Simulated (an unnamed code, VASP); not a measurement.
**One calculation of SiTe, two programs**

The input INCAR:

```
PREC = Accurate ; ENCUT = 520
EDIFF = 1E-6 ; ISMEAR = 0
SIGMA = 0.1 ; LREAL = False
LASPH = True ; NELM = 100
ALGO = Normal ; ISIF = 2
LWAVE = False ; LCHARG = False
GGA = PE ; NBANDS = 30
```

KPOINTS

```
Automatic mesh
0
Gamma
  4 2 1
```

The input POSCAR:

```
SiTe
1.0
    1.9185821204     -3.3230817109      0.0000000000
   -5.7557463610     -3.3230817110      0.0000000000
    0.0000000000      0.0000000000    -12.2493441134
Si Te
4 4
Direct
    0.0000000000      0.0000000000      0.1855960448
    0.5000000000      0.5000000000      0.1855960448
    0.0000000000      0.0000000000      0.8144039552
    0.5000000000      0.5000000000      0.8144039552
    0.5000000000      0.8333333333      0.3102242574
    1.0000000000      0.3333333333      0.3102242574
    1.0000000000      0.6666666667      0.6897757426
    0.5000000000      0.1666666667      0.6897757426
```

Input for the unnamed code:

```yaml
crystal:
  lattice:
    - [1.9185821204, -3.3230817109, 0.0]
    - [-5.755746361, -3.323081711, 0.0]
    - [0.0, 0.0, -12.2493441134]
  atoms:
    - { symbol: Si, position: [0.0, 0.0, 0.1855960448] }
    - { symbol: Si, position: [0.5, 0.5, 0.1855960448] }
    - { symbol: Si, position: [0.0, 0.0, 0.8144039552] }
    - { symbol: Si, position: [0.5, 0.5, 0.8144039552] }
    - { symbol: Te, position: [0.5, 0.8333333333, 0.3102242574] }
    - { symbol: Te, position: [1.0, 0.3333333333, 0.3102242574] }
    - { symbol: Te, position: [1.0, 0.6666666667, 0.6897757426] }
    - { symbol: Te, position: [0.5, 0.1666666667, 0.6897757426] }
basis:
  ecutwfc: 420
kpoints:
  mp_grid: { grid: [4, 2, 1] }
hamiltonian:
  xc: pbe
scf:
  occupations: { method: gaussian, width: 0.1 }
  lower_state_search: "off"
output:
  forces: true
  stress: true
  eigenvalues: true
```

Alike in both runs: task single point; functional PBE; k mesh 4 × 2 × 1; occupations gaussian, width 0.1 eV; no spin polarisation.

```csv
,VASP,unnamed code
version,VASP 6.6.1,unnamed code
potentials or method,"VASP PAW PBE potentials, release 64 (Si, Te), cutoff 520 eV","scalar-relativistic, plane waves, PAW"
valence electrons in the cell,40,80
```

```tsv
	VASP	unnamed code	unnamed code less VASP
gap on the k mesh at the Fermi level (eV)	1.46	1.47	+0.002
least direct gap on the mesh (eV)	1.61	1.62	+0.003
pressure (GPa)	0.3	0.2	-0.02
traceless stress, the component that is largest in VASP (GPa)	-0.46	-0.46	+0.001
rms of the force components (eV/Å)	0.010	0.007	-0.0035
```

Atom by atom the forces differ by 0.008 eV/Å (rms over components). The functional is the same, so the differences come from potentials, cutoffs and numerics. VASP's potentials hold 40 valence electrons a cell and the unnamed code's 80, so a difference there can come from the potentials and not from the codes.

The k mesh is coarse, so the values compare programs but aren't converged. Spin-orbit coupling is off throughout.

Cost of the runs:

|  | unnamed code | VASP |
| --- | --- | --- |
| wall time | 12 s | not given |
| run on | 1 thread | 1 core |
| processor | Arm Neoverse N1 | Intel Xeon Platinum 8375C (Ice Lake) |
| launch command | `dft run input.yaml --threads 1 --pin off --max-ram 2560MiB --backend cpu --events-out ev --progress --plain --runs-dir out` | `mpirun -np 1 vasp_std > vasp.out` |

Each run was timed once on a shared host, so it is rough. A time includes anything else that the run computed. The unnamed code was a development build. These times show the scale of the cost.
